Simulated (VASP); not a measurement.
Runs of VASP 6.6.1 on AlAs. The structure is that of space group F-43m (No. 216), or close to it. The cells are those of the table. 

```csv
level,spin,cell,k mesh,cutoff (eV),smearing,gap on the mesh (eV),pressure (GPa)
PBEsol,"non-collinear, zero start, SOC","a = 4.013 Å, angles 60.0°, 2 atoms",8 × 8 × 8,500,gaussian 0.02 eV,-,0.3
r2SCAN,off,"a = 4.013 Å, angles 60.0°, 2 atoms",8 × 8 × 8,550,gaussian 0.02 eV,1.80,0.1
PBEsol,off,"a = 4.013 Å, angles 60.0°, 2 atoms",8 × 8 × 8,500,gaussian 0.02 eV,(b),0.3
PBEsol,off,"a = 4.003 Å, angles 60.0°, 2 atoms",6 × 6 × 6,500,gaussian 0.1 eV,(a),0.8
```

Alike in all rows: task single point; potentials or basis VASP PAW PBE potentials, release 64 (Al, As).

**Question.** Estimate the missing entries.

**Answer.** (a) 1.31; (b) 1.33.

Caveats: the PAW data sets were made with another functional, which shifts forces and pressure a little.

A k mesh can miss the band edges, and rows without SOC leave out spin-orbit coupling on As.

Time and hardware: 4 timed runs behind this (inputs of 2 atoms) took 8.6 to 69 s of wall time each, on one MPI rank of Intel Xeon Platinum 8488C (Sapphire Rapids). The hosts were shared, so the times are rough.
